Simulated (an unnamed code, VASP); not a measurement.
AlGa3Sb2 in VASP and in the unnamed code

The input INCAR:

```
  PREC = Accurate
  ENCUT = 600
  EDIFF = 1E-6
  ISMEAR = 0
  SIGMA = 0.1
  LREAL = F
  LASPH = T
  NELM = 80
  ALGO = Normal
  ISIF = 3
  LWAVE = F
  LCHARG = F
  GGA = PE
  IBRION = 2
  NSW = 90
  EDIFFG = -0.04
```

KPOINTS

```
Automatic mesh
0
Gamma
  6 6 2
```

The input POSCAR:

```
AlGa3Sb2
1.0
    4.4900848800      0.0000000000      0.0000000000
   -2.2450424400      3.8885275700      0.0000000000
    0.0000000000      0.0000000000      8.1951744700
Al Ga Sb
1 3 2
Direct
    0.0000000000      0.0000000000      0.0000000000
    0.3333333300      0.6666666700      0.5000000000
    0.6666666700      0.3333333300      0.5000000000
    0.0000000000      0.0000000000      0.5000000000
    0.0000000000      0.0000000000      0.7508386300
    0.0000000000      0.0000000000      0.2491613700
```

Input for the unnamed code:

```yaml
crystal:
  lattice:
    - [4.49008488, 0.0, 0.0]
    - [-2.24504244, 3.88852757, 0.0]
    - [0.0, 0.0, 8.19517447]
  atoms:
    - { symbol: Al, position: [0.0, 0.0, 0.0] }
    - { symbol: Ga, position: [0.33333333, 0.66666667, 0.5] }
    - { symbol: Ga, position: [0.66666667, 0.33333333, 0.5] }
    - { symbol: Ga, position: [0.0, 0.0, 0.5] }
    - { symbol: Sb, position: [0.0, 0.0, 0.75083863] }
    - { symbol: Sb, position: [0.0, 0.0, 0.24916137] }
basis:
  ecutwfc: 420
kpoints:
  mp_grid: { grid: [6, 6, 2] }
hamiltonian:
  xc: pbe
scf:
  occupations: { method: gaussian, width: 0.1 }
  lower_state_search: "off"
output:
  forces: true
  stress: true
  eigenvalues: true
relax:
  adjacent_minimum: "off"
  f_tol: 0.04
  max_steps: 70
  cell: { stress_tol: 0.4 }
```

Alike in both runs: task relaxation of cell and atoms; functional PBE; k mesh 6 × 6 × 2; occupations gaussian, width 0.1 eV; no spin polarisation.

```csv
,VASP,unnamed code
version,VASP 6.6.1,unnamed code
potentials or method,"VASP PAW PBE potentials, release 64 (Al, Ga_d, Sb), cutoff 600 eV","scalar-relativistic, plane waves, PAW"
valence electrons in the cell,52,72
```

|  | VASP | unnamed code | unnamed code less VASP |
| --- | --- | --- | --- |
| gap on the k mesh at the Fermi level, each at its own relaxed structure (eV) | none | none | - |
| relaxed volume (Å³/atom) | 35.42 | 35.90 | +0.477 |
| relaxed cell length with the largest relative difference (Å) | 4.818 | 4.857 | +0.0386 |

A gap of «none» marks a metal or a gap that the smearing closes. VASP's potentials hold 52 valence electrons a cell and the unnamed code's 72, so a difference there can come from the potentials and not from the codes.

The k mesh is coarse, so the values compare programs but aren't converged. Neither program's run includes spin-orbit coupling. Noted on VASP's run: the volume moved by over 15 %.

Run times:

- unnamed code: 200 s of wall time on 1 thread of an Intel Xeon at 2.5 GHz (Skylake/Cascade Lake), started by `dft run input.yaml --threads 1 --pin off --max-ram 2560MiB --backend cpu --events-out ev --progress --plain --runs-dir out`.

Each time is that of a single run on a host shared with other jobs, which can slow it. The unnamed code's time covers its whole relaxation, of 14 steps. The unnamed code was a development build.
